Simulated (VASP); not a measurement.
**CaB6: single point with PBE**

The system is CaB6.

```
CELL_PARAMETERS angstrom
5.04420 0.00000 0.00000
-2.52210 4.36841 0.00000
0.00000 0.00000 4.55893
ATOMIC_POSITIONS crystal
Ca 0.00000 0.00000 0.50000
B 0.33470 0.00000 0.00000
B 0.00000 0.33470 0.00000
B 0.66530 0.66530 0.00000
B 0.66530 0.00000 0.00000
B 0.00000 0.66530 0.00000
B 0.33470 0.33470 0.00000
```

The cell was generated, and may not be a known phase.

* Program: VASP 6.6.1
* Task: single point
* Functional: PBE
* Potentials or basis: VASP PAW PBE potentials, release 64 (Ca_sv, B)
* Cutoff: 500 eV
* k mesh: 4 × 4 × 4
* Occupations: gaussian, width 0.2 eV
* Spin: no spin polarisation
* Dipole correction: no
* Further INCAR settings: ALGO = Normal; EDIFF = 1e-06; NBANDS = 23

* Pressure: 0.5 GPa
* Band gap on the k mesh: zero (bands 14 and 15 overlap by 2.33 eV)

Stress tensor (GPa, compression positive):
```
0.39 0.00 0.00
0.00 0.39 0.00
0.00 0.00 0.70
```

Levels at points of the mesh, in eV from the Fermi level:
| k point | band 12 | band 13 | band 14 | band 15 | band 16 | band 17 |
| --- | --- | --- | --- | --- | --- | --- |
| (0.00, 0.00, 0.00) | -2.70 | 1.01 | 1.01 | 1.72 | 1.72 | 2.14 |
| (0.50, 0.00, 0.00) | -1.08 | -1.08 | -0.99 | -0.74 | 0.04 | 3.32 |
| (0.00, 0.00, 0.50) | -4.01 | 1.33 | 1.33 | 1.80 | 1.80 | 2.03 |
| (0.50, 0.00, 0.50) | -1.78 | -1.31 | -0.85 | -0.71 | 0.34 | 1.77 |

Wall time 32 s on 1 thread of Intel Xeon 8259CL, on a shared host, peak memory 0.23 GiB.
